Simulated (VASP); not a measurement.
# V2Co (Fd-3m) in VASP: a series of runs

The runs below take V2Co through single point, relaxation of cell and atoms, with PBE.

Everything below comes from runs of VASP 6.6.1. Logs are shortened: lines on timing, memory, paths and dates and some standing lists are left out, and cuts for length are marked.

**1. The cell of the first run**

It takes space group Fd-3m (No. 227, cubic). The conventional cell has a = 6.613 Å, b = 6.613 Å, c = 6.613 Å, α = 90.00°, β = 90.00°, γ = 90.00°. V (site symmetry -3m) has 6 V at 2.34 Å and 6 Co at 2.74 Å within 3.1 Å. Within 3.6 Å of Co (site symmetry -43m) lie 12 V at 2.74 Å and 4 Co at 2.86 Å.

**2. Single point, PBE, collinear spin, ferromagnetic start**

File INCAR:

```
SYSTEM = V2Co
PREC = Accurate
ENCUT = 520
EDIFF = 1E-6
ISMEAR = 0
SIGMA = 0.1
LREAL = .FALSE.
LASPH = .TRUE.
NELM = 150
ALGO = Normal
ISIF = 2
LWAVE = .FALSE.
LCHARG = .FALSE.
ISPIN = 2
MAGMOM = 2 2 2 2 3 3
LORBIT = 11
LMAXMIX = 4
GGA = PE
NBANDS = 48
```

File KPOINTS:

```
Automatic mesh
0
G
  6 6 6
  0 0 0
```

File POSCAR:

```
V2Co
1.0
    0.0000000000      3.3062828056      3.3062828056
    3.3062828056      0.0000000000      3.3062828056
    3.3062828056      3.3062828056      0.0000000000
V Co
4 2
Direct
    0.6250000000      0.6250000000      0.6250000000
    0.1250000000      0.6250000000      0.6250000000
    0.6250000000      0.6250000000      0.1250000000
    0.6250000000      0.1250000000      0.6250000000
    0.0000000000      0.0000000000      0.0000000000
    0.2500000000      0.2500000000      0.2500000000
```

Potentials or basis: VASP PAW PBE potentials, release 64 (V_sv, Co).

Launch:

```sh
> cat potpaw_PBE.64/V_sv/POTCAR potpaw_PBE.64/Co/POTCAR > POTCAR
> mpirun -np 1 vasp_std > vasp.out
```

OUTCAR:

```text
SYSTEM = V2Co
   PREC = Accurate
   ENCUT = 520
   EDIFF = 1E-6
   ISMEAR = 0
   LREAL = .FALSE.
   LASPH = .TRUE.
   NELM = 150
   ISIF = 2
   ISPIN = 2
   LORBIT = 11
   GGA = PE

 ion  position               nearest neighbor table
   1  0.625  0.625  0.625-   2 2.34   3 2.34   4 2.34   3 2.34   4 2.34   2 2.34   6 2.74   5 2.74
                             6 2.74   5 2.74   6 2.74   5 2.74
   2  0.125  0.625  0.625-   1 2.34   3 2.34   4 2.34   1 2.34   3 2.34   4 2.34   5 2.74   6 2.74
                             5 2.74   5 2.74   6 2.74   6 2.74
   3  0.625  0.625  0.125-   1 2.34   1 2.34   2 2.34   4 2.34   4 2.34   2 2.34   6 2.74   5 2.74
                             6 2.74   5 2.74   6 2.74   5 2.74
   4  0.625  0.125  0.625-   1 2.34   3 2.34   1 2.34   2 2.34   3 2.34   2 2.34   5 2.74   6 2.74
                             5 2.74   6 2.74   6 2.74   5 2.74
   5  0.000  0.000  0.000-   1 2.74   3 2.74   4 2.74   1 2.74   2 2.74   3 2.74   1 2.74   2 2.74
                             4 2.74   2 2.74   3 2.74   4 2.74   6 2.86   6 2.86   6 2.86   6 2.86
   6  0.250  0.250  0.250-   2 2.74   3 2.74   4 2.74   1 2.74   2 2.74   4 2.74   1 2.74   2 2.74
                             3 2.74   1 2.74   3 2.74   4 2.74   5 2.86   5 2.86   5 2.86   5 2.86

  LATTYP: Found a face centered cubic cell.
 ALAT       =     6.6125656112

  Lattice vectors:

 A1 = (   0.0000000000,   3.3062828056,   3.3062828056)
 A2 = (   3.3062828056,   0.0000000000,   3.3062828056)
 A3 = (   3.3062828056,   3.3062828056,   0.0000000000)

Analysis of symmetry for initial positions (statically):
=====================================================================
 Subroutine PRICEL returns:
 Original cell was already a primitive cell.

 Routine SETGRP: Setting up the symmetry group for a
 face centered cubic supercell.

 Subroutine GETGRP returns: Found 48 space group operations
 (whereof 24 operations were pure point group operations)
 out of a pool of 48 trial point group operations.

The static configuration has the point symmetry T_d .
 The point group associated with its full space group is O_h .

Analysis of symmetry for dynamics (positions and initial velocities):
=====================================================================
 Subroutine PRICEL returns:
 Original cell was already a primitive cell.

 Routine SETGRP: Setting up the symmetry group for a
 face centered cubic supercell.

 Subroutine GETGRP returns: Found 48 space group operations
 (whereof 24 operations were pure point group operations)
 out of a pool of 48 trial point group operations.

The dynamic configuration has the point symmetry T_d .
 The point group associated with its full space group is O_h .

Analysis of structural, dynamic, and magnetic symmetry:
=====================================================================
 Subroutine PRICEL returns:
 Original cell was already a primitive cell.

 Routine SETGRP: Setting up the symmetry group for a
 face centered cubic supercell.

 Subroutine GETGRP returns: Found 48 space group operations
 (whereof 24 operations were pure point group operations)
 out of a pool of 48 trial point group operations.

The overall configuration has the point symmetry T_d .
 The point group associated with its full space group is O_h .

 Subroutine INISYM returns: Found 48 space group operations
 (whereof 24 operations are pure point group operations),
 and found     1 'primitive' translations

----------------------------------------------------------------------------------------

                                     Primitive cell

  volume of cell :      72.2853

  direct lattice vectors                    reciprocal lattice vectors
     0.000000000  3.306282806  3.306282806    -0.151227233  0.151227233  0.151227233
     3.306282806  0.000000000  3.306282806     0.151227233 -0.151227233  0.151227233
     3.306282806  3.306282806  0.000000000     0.151227233  0.151227233 -0.151227233

  length of vectors
     4.675789985  4.675789985  4.675789985     0.261933251  0.261933251  0.261933251

  position of ions in fractional coordinates (direct lattice)
     0.625000000  0.625000000  0.625000000
     0.125000000  0.625000000  0.625000000
     0.625000000  0.625000000  0.125000000
     0.625000000  0.125000000  0.625000000
     0.000000000  0.000000000  0.000000000
     0.250000000  0.250000000  0.250000000

  ion indices of the primitive-cell ions
   primitive index   ion index
                 1           1
[... 53 lines left out ...]
   dimension x,y,z NGX =    36 NGY =   36 NGZ =   36
   dimension x,y,z NGXF=    72 NGYF=   72 NGZF=   72
   ions per type =               4   2
   NGX,Y,Z   is equivalent  to a cutoff of  12.80, 12.80, 12.80 a.u.
   NGXF,Y,Z  is equivalent  to a cutoff of  25.60, 25.60, 25.60 a.u.
 SYSTEM =  V2Co
   PREC   = accura    normal or accurate (medium, high low for compatibility)
   ISTART =      0    job   : 0-new  1-cont  2-samecut
   ICHARG =      2    charge: 1-file 2-atom 10-const
   ISPIN  =      2    spin polarized calculation?
   LNONCOLLINEAR =      F non collinear calculations
   LSORBIT =      F    spin-orbit coupling
   LASPH  =      T    aspherical Exc in radial PAW
   ENCUT  =  520.0 eV  38.22 Ry    6.18 a.u.   8.69  8.69  8.69*2*pi/ulx,y,z
   NELM   =    150;   NELMIN=  2; NELMDL= -5     # of ELM steps
   EDIFF  = 0.1E-05   stopping-criterion for ELM
   LREAL  =      F    real-space projection
   EDIFFG = 0.1E-04   stopping-criterion for IOM
   NSW    =      0    number of steps for IOM
   IBRION =     -1    ionic relax: 0-MD 1-quasi-New 2-CG
   NFREE  =      0    steps in history (QN), initial steepest desc. (CG)
   ISIF   =      2    stress and relaxation
   ISYM   =      2    0-nonsym 1-usesym 2-fastsym
   POTIM  = 0.5000    time-step for ionic-motion
   TEBEG  =    0.0;   TEEND  =   0.0 temperature during run
   PSTRESS=    0.0 pullay stress
   NELECT =      70.0000    total number of electrons
   NUPDOWN=      -1.0000    fix difference up-down
   EMIN   =  10.00;   EMAX   =-10.00  energy-range for DOS
   EFERMI =   0.00;   METHOD = LEGACY
   ISMEAR =     0;   SIGMA  =   0.10  broadening in eV -4-tet -1-fermi 0-gaus
   EFERMI_NEDOS =   21; number of points for ismear=-14 and -15
   IALGO  =     38    algorithm
   IMIX   =      4    mixing-type and parameters
     AMIX     =   0.40;   BMIX     =  1.00
     AMIX_MAG =   1.60;   BMIX_MAG =  1.00
  volume/ion in A,a.u.               =      12.05        81.30
  Fermi-wavevector in a.u.,A,eV,Ry     =   1.619661  3.060716 35.692196  2.623302
  Thomas-Fermi vector in A             =   2.713726
   LORBIT       =     11    0 simple, 1 ext, 2 COOP (PROOUT), +10 PAW based schemes
   GGA     = PE    functional components
   LHFCALC =     F    Hartree Fock is set to
   AEXX    =    0.0000 exact exchange contribution
   IVDW    =     0    specifies the selected vdW correction
   LEPSILON=     F    determine dielectric tensor
   LRPA    =     F    only Hartree local field effects (RPA)
 spin polarized calculation
 Gauss-broadening in eV      SIGMA  =   0.10
  energy-cutoff  :      520.00
  volume of cell :       72.29
 maximum number of plane-waves:      1964
   NGX = 17   NGY = 17   NGZ = 17

 number of electron      69.9999951 magnetization       0.0039547

 number of electron      69.9999951 magnetization      -0.0001887

 Free energy of the ion-electron system (eV)
  ---------------------------------------------------
  ext. energy  EPLUGINS =         0.00000000
  ---------------------------------------------------
  free energy    TOTEN  =       -48.57199254 eV

  energy without entropy =      -48.55246331  energy(sigma->0) =      -48.56222793

 E-fermi :  10.3887     XC(G=0): -13.2377

 val. band max:       10.3773180591   @ k =   0.3333   0.0000   0.0000
 cond. band min:      10.4086151084   @ k =   0.3333   0.1667   0.0000
 fundamental gap:      0.0312970493
 Fermi energy:        10.3886690459

 spin component 1

 k-point     1 :       0.0000    0.0000    0.0000
  band No.  band energies     occupation
      1     -53.6331      1.00000
      2     -53.1138      1.00000
      3     -53.1138      1.00000
      4     -53.1138      1.00000
      5     -28.7737      1.00000
      6     -27.7744      1.00000
[... 789 lines left out ...]
     46      13.1781      0.00000
     47      13.6113      0.00000
 Fermi energy:        10.3886690459

 spin component 2

 k-point     1 :       0.0000    0.0000    0.0000
  band No.  band energies     occupation
      1     -53.6332      1.00000
      2     -53.1139      1.00000
      3     -53.1139      1.00000
      4     -53.1139      1.00000
      5     -28.7737      1.00000
      6     -27.7744      1.00000
[... 789 lines left out ...]
     46      13.1781      0.00000
     47      13.6113      0.00000
 [bands above 47 left out]

------------------------ aborting loop because EDIFF is reached ----------------------------------------

  FORCE on cell =-STRESS in cart. coord.  units (eV):
  Direction    XX          YY          ZZ          XY          YZ          ZX
  --------------------------------------------------------------------------------------
  -------------------------------------------------------------------------------------
  Total        4.4627704      4.4627704      4.4627704      0.0000000      0.0000000      0.0000000
  in kB       98.9156793     98.9156793     98.9156793      0.0000000      0.0000000      0.0000000
  external PRESSURE =      98.9156793 kB  Pullay stress =       0.0000000 kB

 VOLUME and BASIS-vectors are now :
 -----------------------------------------------------------------------------
  energy-cutoff  :      520.00
  volume of cell :       72.29
      direct lattice vectors                 reciprocal lattice vectors
     0.000000000  3.306282806  3.306282806    -0.151227233  0.151227233  0.151227233
     3.306282806  0.000000000  3.306282806     0.151227233 -0.151227233  0.151227233
     3.306282806  3.306282806  0.000000000     0.151227233  0.151227233 -0.151227233

 POSITION                                       TOTAL-FORCE (eV/Angst)
 -----------------------------------------------------------------------------------
      4.13285      4.13285      4.13285         0.000000      0.000000      0.000000
      4.13285      2.47971      2.47971         0.000000      0.000000      0.000000
      2.47971      2.47971      4.13285         0.000000      0.000000      0.000000
      2.47971      4.13285      2.47971         0.000000      0.000000      0.000000
      0.00000      0.00000      0.00000        -0.000000     -0.000000     -0.000000
      1.65314      1.65314      1.65314         0.000000      0.000000      0.000000
 -----------------------------------------------------------------------------------
    total drift:                                0.000000      0.000000      0.000000

  FREE ENERGIE OF THE ION-ELECTRON SYSTEM (eV)
  ---------------------------------------------------
  free  energy   TOTEN  =       -48.5719925425 eV

  energy  without entropy=      -48.5524633075  energy(sigma->0) =      -48.56222793

 total charge

# of ion       s       p       d       tot
------------------------------------------
    1        2.388   6.244   3.353  11.985
    2        2.388   6.244   3.353  11.985
    3        2.388   6.244   3.353  11.985
    4        2.388   6.244   3.353  11.985
    5        0.441   0.464   7.231   8.137
    6        0.441   0.464   7.231   8.137
--------------------------------------------------
tot         10.435  25.904  27.875  64.215

 magnetization (x)

# of ion       s       p       d       tot
------------------------------------------
    1        0.000  -0.000   0.000   0.000
    2        0.000  -0.000   0.000   0.000
    3        0.000  -0.000   0.000   0.000
    4        0.000  -0.000   0.000   0.000
    5       -0.000  -0.000  -0.000  -0.000
    6       -0.000  -0.000  -0.000  -0.000
--------------------------------------------------
tot         -0.000  -0.000  -0.000  -0.000
```

Run time: 3.6 min. Hardware: 1 thread of Oxide Virtual Turin-like, shared host; peak memory 0.25 GiB.

Results:

| Property | Result |
| --- | --- |
| Free energy | -48.5720 eV |
| Pressure | 9.9 GPa |
| Band gap on the k mesh | zero (filled and empty bands overlap) |
| Net moment | 0.00 μB per cell |
| Valence electrons inside the program's atomic spheres | V 11.98; Co 8.14 |

Levels at points of the mesh, in eV from the Fermi level:
Spin up:
```csv
k point,band 32,band 33,band 34,band 35,band 36,band 37,band 38,band 39
"(0.00, 0.00, 0.00)",-0.48,-0.48,-0.48,-0.45,-0.45,2.53,2.53,2.53
"(0.50, 0.00, 0.00)",-0.80,-0.80,-0.63,0.05,0.52,0.52,0.74,0.74
"(0.50, 0.50, 0.00)",-0.73,-0.50,-0.50,0.11,0.11,0.60,0.60,1.13
```
Spin down:
```
           k point  band 33  band 34  band 35  band 36  band 37  band 38
(0.00, 0.00, 0.00)    -0.48    -0.48    -0.45    -0.45     2.53     2.53
(0.50, 0.00, 0.00)    -0.80    -0.63     0.05     0.52     0.52     0.74
(0.50, 0.50, 0.00)    -0.50    -0.50     0.11     0.11     0.60     0.60
```

Caveat: the cell stands under pressure; the moments typed at the start vanished in this run.

**3. Relaxation of cell and atoms, PBE**

This run uses another cell than the first one, of 12.62 Å³/atom.

File INCAR:

```
PREC     = Accurate       # precision mode
ENCUT    = 600            # plane-wave cutoff, eV
EDIFF    = 1E-6           # SCF threshold, eV
ISMEAR   = 0              # smearing method
SIGMA    = 0.1            # smearing width, eV
LREAL    = F              # projectors in reciprocal space
LASPH    = T              # aspherical terms in the spheres
NELM     = 60             # most SCF steps
ALGO     = Fast           # electronic algorithm
ISIF     = 3              # what is computed and relaxed
LWAVE    = F              # write WAVECAR
LCHARG   = F              # write CHGCAR
GGA      = PE             # functional
IBRION   = 2              # ionic algorithm
NSW      = 100            # ionic steps
EDIFFG   = -0.01          # ionic threshold
```

File KPOINTS:

```
Automatic mesh
0
Gamma
  10 10 10
```

File POSCAR:

```
V2Co
1.0
    0.0000000000      3.3578944822      3.3578944822
    3.3578944822      0.0000000000      3.3578944822
    3.3578944822      3.3578944822      0.0000000000
V Co
4 2
Direct
    0.1250000000      0.1250000000      0.1250000000
    0.6250000000      0.1250000000      0.1250000000
    0.1250000000      0.1250000000      0.6250000000
    0.1250000000      0.6250000000      0.1250000000
    0.5000000000      0.5000000000      0.5000000000
    0.7500000000      0.7500000000      0.7500000000
```

Potentials or basis: VASP PAW PBE potentials, release 64 (V_sv, Co).

Launch:

```sh
> cat potpaw_PBE.64/V_sv/POTCAR potpaw_PBE.64/Co/POTCAR > POTCAR
> mpirun -np 1 vasp_std > vasp.out
```

Wall time 24 min (1 thread of Oxide Virtual Turin-like, shared host); peak memory 0.31 GiB.

It converged, with:

| Property | Result |
| --- | --- |
| Free energy | -48.6913 eV |
| Relaxed volume | 12.66 Å³/atom |
| Relaxed cell | a = 4.754 Å, b = 4.754 Å, c = 4.754 Å, α = 60.00°, β = 60.00°, γ = 60.00° |
| Space group after relaxing (to 0.1 Å) | Fd-3m (No. 227) |
| Energy gained by relaxing | 0.1 meV/atom |
| Ionic steps | 3 |
| Pressure after relaxing | 0.0 GPa |
| Band gap on the k mesh | zero (bands 35 and 36 overlap by 0.65 eV) |

The path:
```tsv
step	energy change (eV)	largest force (eV/Å)	pressure (GPa)	volume (Å³)
1	0.0000	0.0000	0.62	75.72
2	0.0001	0.0000	-0.73	76.26
3	-0.0005	0.0000	0.03	75.99
```

Final structure:
```
V Co
1.0
     0.00000    3.36181    3.36181
     3.36181    0.00000    3.36181
     3.36181    3.36181    0.00000
V Co
4 2
Direct
  0.12500 0.12500 0.12500
  0.62500 0.12500 0.12500
  0.12500 0.12500 0.62500
  0.12500 0.62500 0.12500
  0.50000 0.50000 0.50000
  0.75000 0.75000 0.75000
```

Levels at points of the mesh, in eV from the Fermi level:
```csv
k point,band 32,band 33,band 34,band 35,band 36,band 37,band 38,band 39
"(0.00, 0.00, 0.00)",-0.42,-0.42,-0.42,-0.39,-0.39,2.43,2.43,2.43
"(0.50, 0.00, 0.00)",-0.70,-0.70,-0.58,0.02,0.52,0.52,0.73,0.73
"(0.50, 0.50, 0.00)",-0.66,-0.45,-0.45,0.13,0.13,0.61,0.61,1.09
```

Caveat: the run has no spin polarisation. Spin polarisation is off, so any magnetic state and its effect on volume and gap are missing.

The gap in the log of VASP goes by the Fermi energy; the results here count the filled bands.